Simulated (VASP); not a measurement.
# Mg2CdTe4 (I-4) in VASP: single point with PBE

Aim: the single point of Mg2CdTe4 with PBE.

All numbers are computed with VASP 6.6.1; they aren't measurements. Logs are shortened: lines on timing, memory, paths and dates and some standing lists are left out, and cuts for length are marked.

**1. The cell of the first run**

It takes space group I-4 (No. 82, tetragonal). The conventional cell has a = 6.046 Å, b = 6.046 Å, c = 12.281 Å, α = 90.00°, β = 90.00°, γ = 90.00°. Te (site symmetry 1) has 1 Cd at 2.63 Å and 2 Mg at 2.63 Å within 3.5 Å. Within 3.5 Å of Cd (site symmetry -4) lie 4 Te at 2.63 Å. Within 3.5 Å of Mg (site symmetry -4) lie 4 Te at 2.63 Å. Within 3.5 Å of Mg (site symmetry -4) lie 4 Te at 2.63 Å.

**2. Single point, PBE**

The input, INCAR:

```
PREC     = Accurate       # precision mode
ENCUT    = 600            # plane-wave cutoff, eV
EDIFF    = 1E-6           # SCF threshold, eV
ISMEAR   = -1             # smearing method
SIGMA    = 0.0791         # smearing width, eV
LREAL    = False          # projectors in reciprocal space
LASPH    = True           # aspherical terms in the spheres
NELM     = 120            # most SCF steps
ALGO     = Normal         # electronic algorithm
ISIF     = 2              # what is computed and relaxed
LWAVE    = False          # write WAVECAR
LCHARG   = False          # write CHGCAR
GGA      = PE             # functional
NBANDS   = 29             # bands
GGA_COMPAT= False
```

The input, KPOINTS:

```
Automatic mesh
0
Gamma
  6 6 6
```

The input, POSCAR:

```
Mg2CdTe4
1.0
    0.0000000000      6.0459680000      0.0000000000
    6.0459680000      0.0000000000      0.0000000000
    3.0229840000      3.0229840000     -6.1405150000
Te Cd Mg
4 1 2
Direct
    0.3750000000      0.3750000000      0.7500000000
    0.6250000000      0.1250000000      0.2500000000
    0.8750000000      0.8750000000      0.7500000000
    0.1250000000      0.6250000000      0.2500000000
    0.0000000000      0.0000000000      0.0000000000
    0.7500000000      0.2500000000      0.5000000000
    0.5000000000      0.5000000000      0.0000000000
```

Potentials or basis: VASP PAW PBE potentials, release 64 (Te, Cd, Mg).

Command:

```sh
> cat potpaw_PBE.64/Te/POTCAR potpaw_PBE.64/Cd/POTCAR potpaw_PBE.64/Mg/POTCAR > POTCAR
> mpirun -np 1 vasp_std > vasp.out
```

OUTCAR:

```text
PREC = Accurate
   ENCUT = 600
   EDIFF = 1E-6
   ISMEAR = -1
   LREAL = False
   LASPH = True
   NELM = 120
   ISIF = 2
   GGA = PE

 ion  position               nearest neighbor table
   1  0.375  0.375  0.750-   5 2.63   6 2.63   7 2.63
   2  0.625  0.125  0.250-   5 2.63   6 2.63   7 2.63
   3  0.875  0.875  0.750-   7 2.63   6 2.63   5 2.63
   4  0.125  0.625  0.250-   6 2.63   5 2.63   7 2.63
   5  0.000  0.000  0.000-   1 2.63   2 2.63   3 2.63   4 2.63
   6  0.750  0.250  0.500-   4 2.63   2 2.63   3 2.63   1 2.63
   7  0.500  0.500  0.000-   3 2.63   2 2.63   1 2.63   4 2.63

  LATTYP: Found a body centered tetragonal cell.
 ALAT       =     6.0459680000
 C/A-ratio  =     2.0312760504

  Lattice vectors:

 A1 = (  -3.0229840000,   3.0229840000,   6.1405150000)
 A2 = (   3.0229840000,  -3.0229840000,   6.1405150000)
 A3 = (   3.0229840000,   3.0229840000,  -6.1405150000)

Analysis of symmetry for initial positions (statically):
=====================================================================
 Subroutine PRICEL returns:
 Original cell was already a primitive cell.

 Routine SETGRP: Setting up the symmetry group for a
 body centered tetragonal supercell.

 Subroutine GETGRP returns: Found  4 space group operations
 (whereof  4 operations were pure point group operations)
 out of a pool of 16 trial point group operations.

The static configuration has the point symmetry S_4 .

Analysis of symmetry for dynamics (positions and initial velocities):
=====================================================================
 Subroutine PRICEL returns:
 Original cell was already a primitive cell.

 Routine SETGRP: Setting up the symmetry group for a
 body centered tetragonal supercell.

 Subroutine GETGRP returns: Found  4 space group operations
 (whereof  4 operations were pure point group operations)
 out of a pool of 16 trial point group operations.

The dynamic configuration has the point symmetry S_4 .

 Subroutine INISYM returns: Found  4 space group operations
 (whereof  4 operations are pure point group operations),
 and found     1 'primitive' translations

----------------------------------------------------------------------------------------

                                     Primitive cell

  volume of cell :     224.4587

  direct lattice vectors                    reciprocal lattice vectors
     0.000000000  6.045968000  0.000000000     0.000000000  0.165399486  0.081426395
     6.045968000  0.000000000  0.000000000     0.165399486  0.000000000  0.081426395
     3.022984000  3.022984000 -6.140515000     0.000000000  0.000000000 -0.162852790

  length of vectors
     6.045968000  6.045968000  7.482164726     0.184356307  0.184356307  0.162852790

  position of ions in fractional coordinates (direct lattice)
     0.375000000  0.375000000  0.750000000
     0.625000000  0.125000000  0.250000000
     0.875000000  0.875000000  0.750000000
     0.125000000  0.625000000  0.250000000
     0.000000000  0.000000000  0.000000000
     0.750000000  0.250000000  0.500000000
     0.500000000  0.500000000  0.000000000

  ion indices of the primitive-cell ions
   primitive index   ion index
                 1           1
                 2           2
                 3           3
                 4           4
                 5           5
                 6           6
                 7           7

----------------------------------------------------------------------------------------

 KPOINTS: Automatic mesh

Automatic generation of k-mesh.
 Grid dimensions read from file:
 generate k-points for:    6    6    6

 Generating k-lattice:

  Cartesian coordinates                     Fractional coordinates (reciprocal lattice)
     0.000000000  0.027566581  0.013571066     0.166666667  0.000000000  0.000000000
     0.027566581  0.000000000  0.013571066     0.000000000  0.166666667  0.000000000
     0.000000000  0.000000000 -0.027142132     0.000000000  0.000000000  0.166666667

  Length of vectors
     0.030726051  0.030726051  0.027142132

  Shift w.r.t. Gamma in fractional coordinates (k-lattice)
     0.000000000  0.000000000  0.000000000

 Subroutine IBZKPT returns following result:
 ===========================================

 Found     36 irreducible k-points:

 Following reciprocal coordinates:
            Coordinates               Weight
  0.000000  0.000000  0.000000      1.000000
  0.166667  0.000000 -0.000000      8.000000
  0.333333  0.000000 -0.000000      8.000000
  0.500000  0.000000 -0.000000      4.000000
  0.166667  0.166667 -0.000000      8.000000
  0.333333  0.166667 -0.000000      8.000000
[... 16 lines left out ...]
  0.333333  0.333333  0.166667      8.000000
  0.500000  0.333333  0.166667      8.000000
 [... further k-points ...]
   k-points           NKPTS =     36   k-points in BZ     NKDIM =     36   number of bands    NBANDS=     29
   number of dos      NEDOS =    301   number of ions     NIONS =      7
   total plane-waves  NPLWV = 138240
   dimension x,y,z NGX =    48 NGY =   48 NGZ =   60
   dimension x,y,z NGXF=    96 NGYF=   96 NGZF=  120
   ions per type =               4   1   2
   NGX,Y,Z   is equivalent  to a cutoff of  13.20, 13.20, 13.33 a.u.
   NGXF,Y,Z  is equivalent  to a cutoff of  26.40, 26.40, 26.66 a.u.
 SYSTEM =  unknown system
   PREC   = accura    normal or accurate (medium, high low for compatibility)
   ISTART =      0    job   : 0-new  1-cont  2-samecut
   ICHARG =      2    charge: 1-file 2-atom 10-const
   ISPIN  =      1    spin polarized calculation?
   LNONCOLLINEAR =      F non collinear calculations
   LSORBIT =      F    spin-orbit coupling
   LASPH  =      T    aspherical Exc in radial PAW
   ENCUT  =  600.0 eV  44.10 Ry    6.64 a.u.  12.08 12.08 14.94*2*pi/ulx,y,z
   NELM   =    120;   NELMIN=  2; NELMDL= -5     # of ELM steps
   EDIFF  = 0.1E-05   stopping-criterion for ELM
   LREAL  =      F    real-space projection
   EDIFFG = 0.1E-04   stopping-criterion for IOM
   NSW    =      0    number of steps for IOM
   IBRION =     -1    ionic relax: 0-MD 1-quasi-New 2-CG
   NFREE  =      0    steps in history (QN), initial steepest desc. (CG)
   ISIF   =      2    stress and relaxation
   ISYM   =      2    0-nonsym 1-usesym 2-fastsym
   POTIM  = 0.5000    time-step for ionic-motion
   TEBEG  =    0.0;   TEEND  =   0.0 temperature during run
   PSTRESS=    0.0 pullay stress
   NELECT =      40.0000    total number of electrons
   NUPDOWN=      -1.0000    fix difference up-down
   EMIN   =  10.00;   EMAX   =-10.00  energy-range for DOS
   EFERMI =   0.00;   METHOD = LEGACY
   ISMEAR =    -1;   SIGMA  =   0.08  broadening in eV -4-tet -1-fermi 0-gaus
   EFERMI_NEDOS =   21; number of points for ismear=-14 and -15
   IALGO  =     38    algorithm
   IMIX   =      4    mixing-type and parameters
     AMIX     =   0.40;   BMIX     =  1.00
     AMIX_MAG =   1.60;   BMIX_MAG =  1.00
  volume/ion in A,a.u.               =      32.07       216.39
  Fermi-wavevector in a.u.,A,eV,Ry     =   0.921261  1.740931 11.547560  0.848722
  Thomas-Fermi vector in A             =   2.046658
   LORBIT       =      0    0 simple, 1 ext, 2 COOP (PROOUT), +10 PAW based schemes
   GGA     = PE    functional components
   LHFCALC =     F    Hartree Fock is set to
   AEXX    =    0.0000 exact exchange contribution
   IVDW    =     0    specifies the selected vdW correction
   LEPSILON=     F    determine dielectric tensor
   LRPA    =     F    only Hartree local field effects (RPA)
 non-spin polarized calculation
  energy-cutoff  :      600.00
  volume of cell :      224.46
 maximum number of plane-waves:      7510
   NGX = 25   NGY = 25   NGZ = 29

 number of electron      39.9999998 magnetization

 Free energy of the ion-electron system (eV)
  ---------------------------------------------------
  ext. energy  EPLUGINS =         0.00000000
  ---------------------------------------------------
  free energy    TOTEN  =       -17.80961889 eV

  energy without entropy =      -17.67901604  energy(sigma->0) =      -17.74431746

 E-fermi :   2.7587     XC(G=0):  -8.4551

 val. band max:        2.7562767735   @ k =  -0.3333   0.0000   0.3333
 cond. band min:       2.7631953387   @ k =  -0.1667   0.0000   0.1667
 fundamental gap:      0.0069185652
 Fermi energy:         2.7587360976

 k-point     1 :       0.0000    0.0000    0.0000
  band No.  band energies     occupation
      1      -8.3098      2.00000
      2      -7.4174      2.00000
      3      -7.3938      2.00000
      4      -7.3938      2.00000
      5      -5.3760      2.00000
      6      -5.3665      2.00000
[... 21 lines left out ...]
     28       8.6926      0.00000
     29       8.7660      0.00000

 k-point     2 :       0.1667    0.0000   -0.0000
  band No.  band energies     occupation
      1      -8.2415      2.00000
      2      -7.4390      2.00000
      3      -7.4237      2.00000
      4      -7.4157      2.00000
      5      -5.3745      2.00000
      6      -5.3648      2.00000
[... 21 lines left out ...]
     28       8.6910      0.00000
     29       8.8205      0.00000

 k-point     3 :       0.3333    0.0000   -0.0000
  band No.  band energies     occupation
      1      -8.0567      2.00000
      2      -7.5691      2.00000
      3      -7.4572      2.00000
      4      -7.4477      2.00000
      5      -5.3718      2.00000
      6      -5.3606      2.00000
[... 21 lines left out ...]
     28       8.7199      0.00000
     29       9.0027      0.00000

 k-point     4 :       0.5000    0.0000   -0.0000
  band No.  band energies     occupation
      1      -7.8586      2.00000
      2      -7.7441      2.00000
      3      -7.4734      2.00000
      4      -7.4604      2.00000
      5      -5.3704      2.00000
      6      -5.3567      2.00000
[... 21 lines left out ...]
     28       8.8373      0.00000
     29       9.0097      0.00000

 k-point     5 :       0.1667    0.1667   -0.0000
  band No.  band energies     occupation
      1      -8.1532      2.00000
      2      -7.4811      2.00000
      3      -7.4481      2.00000
      4      -7.4421      2.00000
      5      -5.3734      2.00000
      6      -5.3636      2.00000
[... 21 lines left out ...]
     28       8.8365      0.00000
     29       9.0606      0.00000
[... 510 lines left out ...]
     28       8.6095      0.00000
     29       9.1069      0.00000

 k-point    22 :      -0.1667    0.0000    0.1667
  band No.  band energies     occupation
      1      -8.1420      2.00000
      2      -7.5460      2.00000
      3      -7.4428      2.00000
      4      -7.4032      2.00000
      5      -5.3759      2.00000
      6      -5.3665      2.00000
[... 21 lines left out ...]
     28       8.2356      0.00000
     29       8.9706      0.00000

 k-point    23 :       0.3333    0.3333    0.1667
  band No.  band energies     occupation
      1      -7.9024      2.00000
      2      -7.5756      2.00000
      3      -7.5505      2.00000
      4      -7.4794      2.00000
      5      -5.3666      2.00000
      6      -5.3545      2.00000
[... 21 lines left out ...]
     28       8.9880      0.00000
     29       9.1825      0.00000

 k-point    24 :       0.5000    0.3333    0.1667
  band No.  band energies     occupation
      1      -7.7625      2.00000
      2      -7.6717      2.00000
      3      -7.5548      2.00000
      4      -7.5122      2.00000
      5      -5.3651      2.00000
      6      -5.3515      2.00000
[... 21 lines left out ...]
     28       8.7038      0.00000
     29       8.7772      0.00000

 [... further k-points ...]
[... 5 lines left out ...]
  --------------------------------------------------------------------------------------
  -------------------------------------------------------------------------------------
  Total       10.8522022     10.8522022     12.0475472      0.0000007      0.0000000      0.0000000
  in kB       77.4625827     77.4625827     85.9949076      0.0000048      0.0000000      0.0000000
  external PRESSURE =      80.3066910 kB  Pullay stress =       0.0000000 kB

 VOLUME and BASIS-vectors are now :
 -----------------------------------------------------------------------------
  energy-cutoff  :      600.00
  volume of cell :      224.46
      direct lattice vectors                 reciprocal lattice vectors
     0.000000000  6.045968000  0.000000000     0.000000000  0.165399486  0.081426395
     6.045968000  0.000000000  0.000000000     0.165399486  0.000000000  0.081426395
     3.022984000  3.022984000 -6.140515000     0.000000000  0.000000000 -0.162852790

 POSITION                                       TOTAL-FORCE (eV/Angst)
 -----------------------------------------------------------------------------------
      4.53448      4.53448     -4.60539         0.851624     -0.347230      0.893380
      1.51149      4.53448     -1.53513        -0.347230     -0.851624     -0.893380
      7.55746      7.55746     -4.60539        -0.851624      0.347230      0.893380
      4.53448      1.51149     -1.53513         0.347230      0.851624     -0.893380
      0.00000      0.00000      0.00000        -0.000000      0.000000      0.000000
      3.02298      6.04597     -3.07026        -0.000000      0.000000      0.000000
      3.02298      3.02298      0.00000        -0.000000      0.000000      0.000000
 -----------------------------------------------------------------------------------
    total drift:                                0.000001      0.000001     -0.000000

  FREE ENERGIE OF THE ION-ELECTRON SYSTEM (eV)
  ---------------------------------------------------
  free  energy   TOTEN  =       -17.8096188867 eV

  energy  without entropy=      -17.6790160378  energy(sigma->0) =      -17.74431746
```

Run time: 7.2 min. Hardware: 1 thread of Oxide Virtual Turin-like, shared host; peak memory 0.53 GiB.

Results:

| Property | Result |
| --- | --- |
| Free energy | -17.8096 eV |
| Pressure | 8.0 GPa |
| Largest force | 1.282 eV/Å |
| Band gap on the k mesh | zero (bands 20 and 21 overlap by 0.55 eV) |

Forces on the atoms (eV/Å):
```
Te   0.852 -0.347  0.893
Te  -0.347 -0.852 -0.893
Te  -0.852  0.347  0.893
Te   0.347  0.852 -0.893
Cd   0.000  0.000  0.000
Mg   0.000  0.000  0.000
Mg   0.000  0.000  0.000
```

Caveat: the cell stands under pressure; semilocal functionals underestimate gaps, and a narrow one can read as zero; spin-orbit coupling is left out, which moves the levels of the heavy elements; forces of over 1 eV/Å act on the atoms, so gaps and moduli don't describe the material at rest.
